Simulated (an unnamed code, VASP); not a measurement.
**Zn4HO4: VASP beside the unnamed code**

```
CELL_PARAMETERS angstrom
5.51481 0.00000 0.00000
0.00000 5.51481 0.00000
0.00000 0.00000 3.24301
ATOMIC_POSITIONS crystal
Zn 0.18207 0.18207 0.50000
Zn 0.81793 0.81793 0.50000
Zn 0.68207 0.31793 0.00000
Zn 0.31793 0.68207 0.00000
O 0.81800 0.18200 0.50000
O 0.18200 0.81800 0.50000
O 0.68200 0.68200 0.00000
O 0.31800 0.31800 0.00000
H 0.00004 0.78200 0.40000
```

Alike in both runs: task single point; functional PBEsol; k mesh 4 × 4 × 8; occupations gaussian, width 0.05 eV; no spin polarisation.

|  | VASP | unnamed code |
| --- | --- | --- |
| version | VASP 6.6.1 | unnamed code |
| potentials or method | VASP PAW PBE potentials, release 64 (Zn, O_h, H_h) | scalar-relativistic, plane waves, PAW |
| plane-wave cutoff (eV) | 1000 | 420 |
| valence electrons in the cell | 73 | 73 |

|  | VASP | unnamed code | unnamed code less VASP |
| --- | --- | --- | --- |
| gap on the k mesh at the Fermi level (eV) | none | none | - |
| rms of the force components (eV/Å) | 5.411 | 5.297 | -0.1145 |

VASP's potentials were made for PBE, not for PBEsol, and the unnamed code warns of the same on its side. Atom by atom the forces differ by 0.120 eV/Å (rms over components). A gap of «none» marks a metal or a gap that the smearing closes.

How long it took:

- unnamed code: 33 s of wall time on 4 threads of an Arm Neoverse N1, started by `dft run input.yaml --threads 4 --pin off --max-ram 8192MiB --backend cpu --events-out ev --progress --plain --runs-dir out`.

Each run was timed once on a shared host, so it is rough. A time includes anything else that the run computed. The unnamed code was a development build. These times show the scale of the cost.
